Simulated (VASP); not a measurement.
# WS2 in VASP: further runs

WS2 is run at these levels: PBEsol; tasks: single point, relaxation of cell and atoms.

All numbers are computed with VASP 6.6.1; they aren't measurements. Logs are shortened: lines on timing, memory, paths and dates and some standing lists are left out, and cuts for length are marked.

### Step 1. The cell of the first run

The cell holds a slab with vacuum, 3 atoms: a = 3.146 Å, b = 3.146 Å, c = 16.937 Å, α = 90.00°, β = 90.00°, γ = 120.00°.

### Step 2. Single point, PBEsol

The input, INCAR:

```
SYSTEM = WS2
  PREC = Accurate
  ENCUT = 520
  EDIFF = 1E-6
  ISMEAR = 0
  SIGMA = 0.02
  LREAL = .FALSE.
  LASPH = .TRUE.
  NELM = 100
  ALGO = Normal
  ISIF = 2
  LWAVE = .FALSE.
  LCHARG = .TRUE.
  GGA = PS
  LELF = .TRUE.
  LVHAR = .TRUE.
  NBANDS = 20
```

The input, KPOINTS:

```
Automatic mesh
0
G
  12 12 2
  0 0 0
```

The input, POSCAR:

```
WS2
1.0
    3.1457573710      0.0000000000      0.0000000000
   -1.5728786855      2.7243057974      0.0000000000
    0.0000000000      0.0000000000     16.9367736080
W S
1 2
Direct
    0.3333333333      0.6666666667      0.0000000000
    0.6666666667      0.3333333333      0.9074927323
    0.6666666667      0.3333333333      0.0925072677
```

Potentials or basis: VASP PAW PBE potentials, release 64 (W_sv, S).

Launch:

```
cat potpaw_PBE.64/W_sv/POTCAR potpaw_PBE.64/S/POTCAR > POTCAR
mpirun -np 1 vasp_std > vasp.out
```

OUTCAR:

```text
SYSTEM = WS2
   PREC = Accurate
   ENCUT = 520
   EDIFF = 1E-6
   ISMEAR = 0
   LREAL = .FALSE.
   LASPH = .TRUE.
   NELM = 100
   ISIF = 2
   GGA = PS

 ion  position               nearest neighbor table
   1  0.333  0.667  0.000-   2 2.40   3 2.40   2 2.40   3 2.40   2 2.40   3 2.40
   2  0.667  0.333  0.907-   1 2.40   1 2.40   1 2.40
   3  0.667  0.333  0.093-   1 2.40   1 2.40   1 2.40

  LATTYP: Found a hexagonal cell.
 ALAT       =     3.1457573710
 C/A-ratio  =     5.3840050616

  Lattice vectors:

 A1 = (   3.1457573710,   0.0000000000,   0.0000000000)
 A2 = (  -1.5728786855,   2.7243057974,   0.0000000000)
 A3 = (   0.0000000000,   0.0000000000,  16.9367736080)

Analysis of symmetry for initial positions (statically):
=====================================================================
 Subroutine PRICEL returns:
 Original cell was already a primitive cell.

 Routine SETGRP: Setting up the symmetry group for a
 hexagonal supercell.

 Subroutine GETGRP returns: Found 12 space group operations
 (whereof 12 operations were pure point group operations)
 out of a pool of 24 trial point group operations.

The static configuration has the point symmetry D_3h.

Analysis of symmetry for dynamics (positions and initial velocities):
=====================================================================
 Subroutine PRICEL returns:
 Original cell was already a primitive cell.

 Routine SETGRP: Setting up the symmetry group for a
 hexagonal supercell.

 Subroutine GETGRP returns: Found 12 space group operations
 (whereof 12 operations were pure point group operations)
 out of a pool of 24 trial point group operations.

The dynamic configuration has the point symmetry D_3h.

 Subroutine INISYM returns: Found 12 space group operations
 (whereof 12 operations are pure point group operations),
 and found     1 'primitive' translations

----------------------------------------------------------------------------------------

                                     Primitive cell

  volume of cell :     145.1482

  direct lattice vectors                    reciprocal lattice vectors
     3.145757371  0.000000000  0.000000000     0.317888471  0.183532994  0.000000000
    -1.572878686  2.724305797  0.000000000     0.000000000  0.367065988  0.000000000
     0.000000000  0.000000000 16.936773608     0.000000000  0.000000000  0.059043123

  length of vectors
     3.145757371  3.145757371 16.936773608     0.367065988  0.367065988  0.059043123

  position of ions in fractional coordinates (direct lattice)
     0.333333333  0.666666667  0.000000000
     0.666666667  0.333333333  0.907492732
     0.666666667  0.333333333  0.092507268

  ion indices of the primitive-cell ions
   primitive index   ion index
                 1           1
                 2           2
                 3           3

----------------------------------------------------------------------------------------

 KPOINTS: Automatic mesh

Automatic generation of k-mesh.
 Grid dimensions read from file:
 generate k-points for:   12   12    2

 Generating k-lattice:

  Cartesian coordinates                     Fractional coordinates (reciprocal lattice)
     0.026490706  0.015294416  0.000000000     0.083333333  0.000000000  0.000000000
     0.000000000  0.030588832  0.000000000     0.000000000  0.083333333  0.000000000
     0.000000000  0.000000000  0.029521561     0.000000000  0.000000000  0.500000000

  Length of vectors
     0.030588832  0.030588832  0.029521561

  Shift w.r.t. Gamma in fractional coordinates (k-lattice)
     0.000000000  0.000000000  0.000000000

 Subroutine IBZKPT returns following result:
 ===========================================

 Found     38 irreducible k-points:

 Following reciprocal coordinates:
            Coordinates               Weight
  0.000000  0.000000  0.000000      1.000000
  0.083333  0.000000  0.000000      6.000000
  0.166667  0.000000  0.000000      6.000000
  0.250000  0.000000  0.000000      6.000000
  0.333333  0.000000  0.000000      6.000000
  0.416667  0.000000  0.000000      6.000000
[... 16 lines left out ...]
  0.250000  0.000000  0.500000      6.000000
  0.333333  0.000000  0.500000      6.000000
 [... further k-points ...]
   k-points           NKPTS =     38   k-points in BZ     NKDIM =     38   number of bands    NBANDS=     20
   number of dos      NEDOS =    301   number of ions     NIONS =      3
   total plane-waves  NPLWV =  72576
   dimension x,y,z NGX =    24 NGY =   24 NGZ =  126
   dimension x,y,z NGXF=    48 NGYF=   48 NGZF=  252
   ions per type =               1   2
   NGX,Y,Z   is equivalent  to a cutoff of  12.68, 12.68, 12.37 a.u.
   NGXF,Y,Z  is equivalent  to a cutoff of  25.37, 25.37, 24.74 a.u.
 SYSTEM =  WS2
   PREC   = accura    normal or accurate (medium, high low for compatibility)
   ISTART =      0    job   : 0-new  1-cont  2-samecut
   ICHARG =      2    charge: 1-file 2-atom 10-const
   ISPIN  =      1    spin polarized calculation?
   LNONCOLLINEAR =      F non collinear calculations
   LSORBIT =      F    spin-orbit coupling
   LASPH  =      T    aspherical Exc in radial PAW
   ENCUT  =  520.0 eV  38.22 Ry    6.18 a.u.   5.85  5.85 31.49*2*pi/ulx,y,z
   NELM   =    100;   NELMIN=  2; NELMDL= -5     # of ELM steps
   EDIFF  = 0.1E-05   stopping-criterion for ELM
   LREAL  =      F    real-space projection
   EDIFFG = 0.1E-04   stopping-criterion for IOM
   NSW    =      0    number of steps for IOM
   IBRION =     -1    ionic relax: 0-MD 1-quasi-New 2-CG
   NFREE  =      0    steps in history (QN), initial steepest desc. (CG)
   ISIF   =      2    stress and relaxation
   ISYM   =      2    0-nonsym 1-usesym 2-fastsym
   POTIM  = 0.5000    time-step for ionic-motion
   TEBEG  =    0.0;   TEEND  =   0.0 temperature during run
   PSTRESS=    0.0 pullay stress
   NELECT =      26.0000    total number of electrons
   NUPDOWN=      -1.0000    fix difference up-down
   EMIN   =  10.00;   EMAX   =-10.00  energy-range for DOS
   EFERMI =   0.00;   METHOD = LEGACY
   ISMEAR =     0;   SIGMA  =   0.02  broadening in eV -4-tet -1-fermi 0-gaus
   EFERMI_NEDOS =   21; number of points for ismear=-14 and -15
   IALGO  =     38    algorithm
   IMIX   =      4    mixing-type and parameters
     AMIX     =   0.40;   BMIX     =  1.00
     AMIX_MAG =   1.60;   BMIX_MAG =  1.00
  volume/ion in A,a.u.               =      48.38       326.50
  Fermi-wavevector in a.u.,A,eV,Ry     =   0.922845  1.743924 11.587301  0.851643
  Thomas-Fermi vector in A             =   2.048416
   LORBIT       =      0    0 simple, 1 ext, 2 COOP (PROOUT), +10 PAW based schemes
   GGA     = PS    functional components
   LHFCALC =     F    Hartree Fock is set to
   AEXX    =    0.0000 exact exchange contribution
   IVDW    =     0    specifies the selected vdW correction
   LEPSILON=     F    determine dielectric tensor
   LRPA    =     F    only Hartree local field effects (RPA)
 non-spin polarized calculation
 Gauss-broadening in eV      SIGMA  =   0.02
  energy-cutoff  :      520.00
  volume of cell :      145.15
 maximum number of plane-waves:      3938
 NGX is ok and might be reduce to    24
   NGX = 11   NGY = 11   NGZ = 63

 number of electron      25.9999998 magnetization

 Free energy of the ion-electron system (eV)
  ---------------------------------------------------
  ext. energy  EPLUGINS =         0.00000000
  ---------------------------------------------------
  free energy    TOTEN  =       -25.24904567 eV

  energy without entropy =      -25.24904567  energy(sigma->0) =      -25.24904567

 E-fermi :  -0.9631     XC(G=0):  -4.6068

 val. band max:       -1.1421550573   @ k =   0.3333   0.3333   0.0000
 cond. band min:       0.7985226711   @ k =   0.3333   0.3333   0.0000
 fundamental gap:      1.9406777284
 Fermi energy:        -0.9631348705

 k-point     1 :       0.0000    0.0000    0.0000
  band No.  band energies     occupation
      1     -75.0473      2.00000
      2     -39.3258      2.00000
      3     -39.1312      2.00000
      4     -39.1312      2.00000
      5     -16.0338      2.00000
      6     -14.3400      2.00000
[... 12 lines left out ...]
     19       4.4083      0.00000
     20       4.5115      0.00000

 k-point     2 :       0.0833    0.0000    0.0000
  band No.  band energies     occupation
      1     -75.0460      2.00000
      2     -39.3211      2.00000
      3     -39.1574      2.00000
      4     -39.1373      2.00000
      5     -15.9126      2.00000
      6     -14.2954      2.00000
[... 12 lines left out ...]
     19       4.5489      0.00000
     20       4.9329      0.00000

 k-point     3 :       0.1667    0.0000    0.0000
  band No.  band energies     occupation
      1     -75.0423      2.00000
      2     -39.3081      2.00000
      3     -39.2283      2.00000
      4     -39.1538      2.00000
      5     -15.5672      2.00000
      6     -14.1685      2.00000
[... 12 lines left out ...]
     19       4.9534      0.00000
     20       5.7896      0.00000

 k-point     4 :       0.2500    0.0000    0.0000
  band No.  band energies     occupation
      1     -75.0373      2.00000
      2     -39.3238      2.00000
      3     -39.2904      2.00000
      4     -39.1762      2.00000
      5     -15.0524      2.00000
      6     -13.9816      2.00000
[... 12 lines left out ...]
     19       5.5632      0.00000
     20       6.2738      0.00000

 k-point     5 :       0.3333    0.0000    0.0000
  band No.  band energies     occupation
      1     -75.0323      2.00000
      2     -39.4177      2.00000
      3     -39.2726      2.00000
      4     -39.1985      2.00000
      5     -14.4666      2.00000
      6     -13.7751      2.00000
[... 12 lines left out ...]
     19       6.1562      0.00000
     20       6.2537      0.00000

 k-point     6 :       0.4167    0.0000    0.0000
  band No.  band energies     occupation
      1     -75.0287      2.00000
      2     -39.4856      2.00000
      3     -39.2595      2.00000
      4     -39.2148      2.00000
      5     -13.9675      2.00000
      6     -13.6083      2.00000
[... 12 lines left out ...]
     19       6.3863      0.00000
     20       6.5731      0.00000

 k-point     7 :       0.5000    0.0000    0.0000
  band No.  band energies     occupation
      1     -75.0273      2.00000
      2     -39.5103      2.00000
      3     -39.2547      2.00000
      4     -39.2207      2.00000
      5     -13.7627      2.00000
      6     -13.5431      2.00000
[... 12 lines left out ...]
     19       6.4955      0.00000
     20       6.8128      0.00000
[... 277 lines left out ...]
 k-point    20 :       0.0000    0.0000    0.5000
  band No.  band energies     occupation
      1     -75.0473      2.00000
      2     -39.3258      2.00000
      3     -39.1312      2.00000
      4     -39.1312      2.00000
      5     -16.0338      2.00000
      6     -14.3400      2.00000
[... 12 lines left out ...]
     19       4.1760      0.00000
     20       4.6977      0.00000

 k-point    21 :       0.0833    0.0000    0.5000
  band No.  band energies     occupation
      1     -75.0460      2.00000
      2     -39.3211      2.00000
      3     -39.1574      2.00000
      4     -39.1373      2.00000
      5     -15.9126      2.00000
      6     -14.2954      2.00000
[... 12 lines left out ...]
     19       4.3393      0.00000
     20       5.0934      0.00000

 k-point    22 :       0.1667    0.0000    0.5000
  band No.  band energies     occupation
      1     -75.0423      2.00000
      2     -39.3081      2.00000
      3     -39.2283      2.00000
      4     -39.1538      2.00000
      5     -15.5672      2.00000
      6     -14.1685      2.00000
[... 12 lines left out ...]
     19       4.8399      0.00000
     20       6.1224      0.00000

 k-point    23 :       0.2500    0.0000    0.5000
  band No.  band energies     occupation
      1     -75.0373      2.00000
      2     -39.3238      2.00000
      3     -39.2904      2.00000
      4     -39.1762      2.00000
      5     -15.0524      2.00000
      6     -13.9816      2.00000
[... 12 lines left out ...]
     19       5.3789      0.00000
     20       6.6764      0.00000

 k-point    24 :       0.3333    0.0000    0.5000
  band No.  band energies     occupation
      1     -75.0323      2.00000
      2     -39.4177      2.00000
      3     -39.2726      2.00000
      4     -39.1985      2.00000
      5     -14.4666      2.00000
      6     -13.7751      2.00000
[... 12 lines left out ...]
     19       6.0866      0.00000
     20       6.3388      0.00000

 [... further k-points ...]
[... 5 lines left out ...]
  --------------------------------------------------------------------------------------
  -------------------------------------------------------------------------------------
  Total        0.0389913      0.0389913      0.0450906      0.0000000      0.0000000      0.0000000
  in kB        0.4303946      0.4303946      0.4977197      0.0000000      0.0000000      0.0000000
  external PRESSURE =       0.4528363 kB  Pullay stress =       0.0000000 kB

 VOLUME and BASIS-vectors are now :
 -----------------------------------------------------------------------------
  energy-cutoff  :      520.00
  volume of cell :      145.15
      direct lattice vectors                 reciprocal lattice vectors
     3.145757371  0.000000000  0.000000000     0.317888471  0.183532994  0.000000000
    -1.572878686  2.724305797  0.000000000     0.000000000  0.367065988  0.000000000
     0.000000000  0.000000000 16.936773608     0.000000000  0.000000000  0.059043123

 POSITION                                       TOTAL-FORCE (eV/Angst)
 -----------------------------------------------------------------------------------
     -0.00000      1.81620      0.00000        -0.000000      0.000000      0.000000
      1.57288      0.90810     15.37000         0.000000     -0.000000     -0.023424
      1.57288      0.90810      1.56677         0.000000     -0.000000      0.023424
 -----------------------------------------------------------------------------------
    total drift:                               -0.000000      0.000000     -0.000000

  FREE ENERGIE OF THE ION-ELECTRON SYSTEM (eV)
  ---------------------------------------------------
  free  energy   TOTEN  =       -25.2490456692 eV

  energy  without entropy=      -25.2490456692  energy(sigma->0) =      -25.24904567
```

Wall time 87 s (1 thread of Intel Xeon Platinum 8559C (Emerald Rapids), shared host); peak memory 0.29 GiB.

What came out:

* Free energy: -25.2490 eV
* Largest force: 0.023 eV/Å
* Band gap on the k mesh: 1.94 eV, direct

Forces in eV/Å, atoms in the order of the input:
```
W    0.000  0.000  0.000
S    0.000  0.000 -0.023
S    0.000  0.000  0.023
```

Levels at points of the mesh, in eV from the valence-band top:
```tsv
k point	band 10	band 11	band 12	band 13	band 14	band 15	band 16	band 17
(0.00, 0.00, 0.00)	-2.19	-1.57	-1.57	-0.13	2.99	2.99	3.17	3.17
(0.50, 0.00, 0.00)	-3.44	-2.19	-1.19	-0.96	3.01	3.43	4.09	4.86
(0.00, 0.00, 0.50)	-2.19	-1.57	-1.57	-0.13	2.99	2.99	3.17	3.17
(0.50, 0.00, 0.50)	-3.44	-2.19	-1.19	-0.96	3.01	3.43	4.09	4.86
```

Caveat: the PAW data sets were made with another functional, which shifts forces and pressure a little; spin-orbit coupling is left out, which moves the levels of the heavy elements.

(Continued in part 2 of 2.)
